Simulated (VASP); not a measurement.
Set up this calculation in VASP 6.6.1, as the native input.

```yaml
Task: single point
Functional: PBEsol
Potentials_or_basis: VASP PAW PBE potentials, release 64 (Co, Si)
Cutoff: 520 eV
k_mesh: 14 × 14 × 14
Occupations: gaussian, width 0.1 eV
Spin: no spin polarisation
Dipole_correction: no
Further_INCAR_settings: ALGO = Normal; EDIFF = 1e-06; NBANDS = 16
```

The structure of CoSi2 lies in POSCAR:

```
CoSi2
1.0
    0.0000000000      2.6082112821      2.6082112821
    2.6082112821      0.0000000000      2.6082112821
    2.6082112821      2.6082112821      0.0000000000
Co Si
1 2
Direct
    0.0000000000      0.0000000000      0.0000000000
    0.2500000000      0.2500000000      0.2500000000
    0.7500000000      0.7500000000      0.7500000000
```

One way to write it, as run:

INCAR

```
PREC = Accurate
ENCUT = 520
EDIFF = 1E-6
ISMEAR = 0
SIGMA = 0.1
LREAL = False
LASPH = True
NELM = 100
ALGO = Normal
ISIF = 2
LWAVE = False
LCHARG = True
GGA = PS
LELF = True
LVHAR = True
NBANDS = 16
```

KPOINTS

```
Automatic mesh
0
Gamma
  14 14 14
```

Potentials or basis: VASP PAW PBE potentials, release 64 (Co, Si).

Launch:

```sh
$ cat potpaw_PBE.64/Co/POTCAR potpaw_PBE.64/Si/POTCAR > POTCAR
$ mpirun -np 1 vasp_std > vasp.out
```

Results of the run:

```
Pressure               : 12.2 GPa
Band gap on the k mesh : zero (an odd number of electrons rules out a gap without spin polarisation)
```

Caveat: the cell stands under pressure; the PAW data sets were made with another functional, which shifts forces and pressure a little; the run has no spin polarisation.

Run time: 39 s on 1 thread of Intel(R) Xeon(R) Platinum 8488C (Sapphire Rapids) (shared host), peak memory 0.19 GiB.
